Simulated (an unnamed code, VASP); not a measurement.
**Two plane-wave programs on Sb**

The input INCAR:

```
PREC = Accurate
ENCUT = 600
EDIFF = 1E-7
ISMEAR = 0
SIGMA = 0.1
LREAL = F
LASPH = T
NELM = 80
ALGO = Normal
ISIF = 3
LWAVE = F
LCHARG = F
GGA = PE
IBRION = 2
NSW = 90
EDIFFG = -0.04
```

Contents of KPOINTS:

```
regular mesh
0
Gamma
  6 4 2
```

The input POSCAR:

```
Sb
1.0
    2.9996400100      0.0000000000      0.0000000000
    0.0000000000      5.8181823500      0.0000000000
    0.0000000000      0.0000000000      7.9829270400
Sb
5
Direct
    0.5000000000      0.7538350100      0.3161120000
    0.5000000000      0.2461649900      0.3161120000
    0.5000000000      0.7538350100      0.6838880000
    0.5000000000      0.2461649900      0.6838880000
    0.5000000000      0.5000000000      0.0000000000
```

Input for the unnamed code:

```yaml
crystal:
  lattice:
    - [2.99964001, 0.0, 0.0]
    - [0.0, 5.81818235, 0.0]
    - [0.0, 0.0, 7.98292704]
  atoms:
    - { symbol: Sb, position: [0.5, 0.75383501, 0.316112] }
    - { symbol: Sb, position: [0.5, 0.24616499, 0.316112] }
    - { symbol: Sb, position: [0.5, 0.75383501, 0.683888] }
    - { symbol: Sb, position: [0.5, 0.24616499, 0.683888] }
    - { symbol: Sb, position: [0.5, 0.5, 0.0] }
basis:
  ecutwfc: 420
kpoints:
  mp_grid: { grid: [6, 4, 2] }
hamiltonian:
  xc: pbe
scf:
  occupations: { method: gaussian, width: 0.1 }
  lower_state_search: "off"
output:
  forces: true
  stress: true
  eigenvalues: true
relax:
  adjacent_minimum: "off"
  f_tol: 0.04
  max_steps: 70
  cell: { stress_tol: 0.4 }
```

Alike in both runs: task relaxation of cell and atoms; functional PBE; k mesh 6 × 4 × 2; occupations gaussian, width 0.1 eV; no spin polarisation.

|  | VASP | unnamed code |
| --- | --- | --- |
| version | VASP 6.6.1 | unnamed code |
| potentials or method | VASP PAW PBE potentials, release 64 (Sb), cutoff 600 eV | scalar-relativistic, plane waves, PAW |
| valence electrons in the cell | 25 | 75 |

```csv
,VASP,unnamed code,unnamed code less VASP
"gap on the k mesh at the Fermi level, each at its own relaxed structure (eV)",none,none,-
relaxed volume (Å³/atom),33.65,33.68,+0.031
relaxed cell length with the largest relative difference (Å),6.386,6.393,+0.0070
```

A gap of «none» marks a metal or a gap that the smearing closes. VASP's potentials hold 25 valence electrons a cell and the unnamed code's 75, so a difference there can come from the potentials and not from the codes.

The k mesh is coarse, so the values compare programs but aren't converged. Neither program's run includes spin-orbit coupling. Noted on VASP's run: the volume moved by over 15 %.

Cost of the runs:

- unnamed code: 30 s of wall time on 1 thread of an Intel Xeon 6975P-C (Granite Rapids), started by `dft run input.yaml --threads 1 --pin off --max-ram 2560MiB --backend cpu --events-out ev --progress --plain --runs-dir out`.

Each run was timed once on a host shared with other jobs, which can slow it. The unnamed code's time covers its whole relaxation, of 6 steps. The unnamed code was a development build.
